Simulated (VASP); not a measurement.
Here is a VASP 6.6.1 calculation.

Contents of INCAR:

```
SYSTEM = CsI
PREC = Accurate ; ENCUT = 400
EDIFF = 1E-8 ; ISMEAR = 0
SIGMA = 0.01 ; LREAL = .FALSE.
LASPH = .TRUE. ; NELM = 120
ALGO = Normal ; ISIF = 2
LWAVE = .FALSE. ; LCHARG = .FALSE.
GGA = PS ; LEPSILON = .TRUE.
GGA_COMPAT = .FALSE.
```

KPOINTS

```
Automatic mesh
0
G
  5 5 5
  0 0 0
```

File POSCAR:

```
CsI
1.0
    4.5667000000      0.0000000000      0.0000000000
    0.0000000000      4.5667000000      0.0000000000
    0.0000000000      0.0000000000      4.5667000000
Cs I
1 1
Direct
    0.0000000000      0.0000000000      0.0000000000
    0.5000000000      0.5000000000      0.5000000000
```

Potentials or basis: VASP PAW PBE potentials, release 64 (Cs_sv, I).

Launch:

```console
$ cat potpaw_PBE.64/Cs_sv/POTCAR potpaw_PBE.64/I/POTCAR > POTCAR
$ mpirun -np 1 vasp_std > vasp.out
```

Problem. Predict the electronic dielectric tensor (diagonal).

Solution. 3.42.

Problem. Estimate the Born charges (mean of the diagonal).

Solution. Cs +1.33; I -1.33 e.

Problem. Estimate the band gap on the k mesh.

Solution. 3.75 eV (least direct gap 3.79 eV).

Electronic dielectric tensor:
```
3.42 0.00 0.00
0.00 3.42 0.00
0.00 0.00 3.42
```

Caveat: spin-orbit coupling is left out, which moves the levels of the heavy elements; an odd mesh through Γ misses points on the zone boundary, where band edges can lie. Expect the measured gap to be larger: semilocal functionals such as PBEsol lack the derivative discontinuity.

Timing: the VASP run behind this (2 atoms in its input) needed 82 s (wall time) on one MPI rank of AMD EPYC 7R13 (Zen 3). The host was shared, so the time is rough.
